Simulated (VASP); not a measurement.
PtSO:

```
CELL_PARAMETERS angstrom
3.24181 0.00000 0.00000
-1.62090 2.80749 0.00000
0.00000 0.00000 4.77702
ATOMIC_POSITIONS crystal
Pt 0.33333 0.66667 0.00807
S 0.66667 0.33333 0.23026
O 0.00000 0.00000 0.76167
```

```yaml
Program: VASP 6.6.1
Task: relaxation of cell and atoms
Functional: PBE
Potentials_or_basis: VASP PAW PBE potentials, release 64 (Pt, S, O)
Cutoff: 600 eV
k_mesh: 9 × 9 × 4
Occupations: gaussian, width 0.1 eV
Spin: no spin polarisation
```

At the start: pressure 21.5 GPa; volume 14.49 Å³/atom.

**Question.** How do energy, volume and symmetry change on relaxing?

**Answer.** Over 11 steps the energy falls by 209.5 meV/atom and the volume is 15.58 Å³/atom (+7.5 %); space group P3m1 (No. 156, to 0.1 Å) before and after.

Step by step:
```tsv
step	energy change (eV)	largest force (eV/Å)	pressure (GPa)	volume (Å³)
1	0.0000	5.3893	21.54	43.48
2	1.0686	3.9012	-21.79	56.87
3	-0.5834	0.7720	-3.94	47.55
4	-0.5887	0.7909	-2.57	47.23
5	-0.5891	0.7980	-2.04	47.11
6	-0.6176	0.1965	1.58	46.15
7	-0.6179	0.1971	1.22	46.23
8	-0.6265	0.1939	-0.10	46.68
9	-0.6273	0.1915	-0.64	46.87
10	-0.6273	0.1641	0.82	46.64
11	-0.6284	0.0165	0.07	46.75
```

Final structure:
```yaml
crystal:
  lattice:
    - [3.37707, 0.00000, 0.00000]
    - [-1.68854, 2.92463, 0.00000]
    - [0.00000, 0.00000, 4.73373]
  atoms:
    - { symbol: Pt, position: [0.33333, 0.66667, 0.98581] }
    - { symbol: S, position: [0.66667, 0.33333, 0.23874] }
    - { symbol: O, position: [0.00000, 0.00000, 0.77545] }
```

Cost: the PBE cell relaxation behind this (3 atoms in its input) took 6.7 min (wall time) on one MPI rank of Intel Xeon 8481C. Command: `mpirun -np 1 vasp_std > vasp.out`. The host was shared with other jobs.
